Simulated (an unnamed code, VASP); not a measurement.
## One calculation of Co, two programs

```
CELL_PARAMETERS angstrom
0.00000 2.53929 2.53929
2.53929 0.00000 2.53929
2.53929 2.53929 0.00000
ATOMIC_POSITIONS crystal
Co 0.00000 0.00000 0.00000
Co 0.25000 0.25000 0.25000
```

Alike in both runs: functional PBE; k mesh 12 × 12 × 12; occupations fermi-dirac, width 0.05 eV; collinear spin.

The unnamed code relaxed the structure, and its values are those at the end. VASP's run is a single point on that final structure, the one shown.

|  | VASP | unnamed code |
| --- | --- | --- |
| version | VASP 6.6.1 | unnamed code |
| potentials or method | VASP PAW PBE potentials, release 64 (Co) | PAW with the unnamed code's default frozen-core files, scalar-relativistic |
| plane-wave cutoff (eV) | 520 | 420 |
| valence electrons in the cell | 18 | 34 |

The unnamed code gave:

* pressure (GPa): 0.0
* net moment per atom (μB): 1.73
* size of the moment on the site where the two differ most (μB): 1.74

Question: Which values does VASP return?

Answer: Pressure (GPa): -0.6; net moment per atom (μB): 1.72; size of the moment on the site where the two differ most (μB): 1.72.

Site moments also hang on the region over which each program counts them. With one functional, cell and mesh, what is left measures potentials, basis and numerics. VASP's potentials hold 18 valence electrons a cell and the unnamed code's 34, so a difference there can come from the potentials and not from the codes.

Cost of the runs:

|  | unnamed code | VASP |
| --- | --- | --- |
| wall time | 26 s | not given |
| run on | 1 thread | 1 core |
| processor | not recorded | Intel Xeon 6975P-C (Granite Rapids) |
| launch command | `dft run input.yaml --threads 1 --pin off --max-ram 3072MiB --backend cpu --events-out ev --progress --plain --runs-dir out` | `mpirun -np 1 vasp_std > vasp.out` |

Each time is that of a single run on a shared host, so it is rough. The unnamed code's time covers its whole relaxation, of 4 steps. The unnamed code was a development build. These times show the scale of the cost.
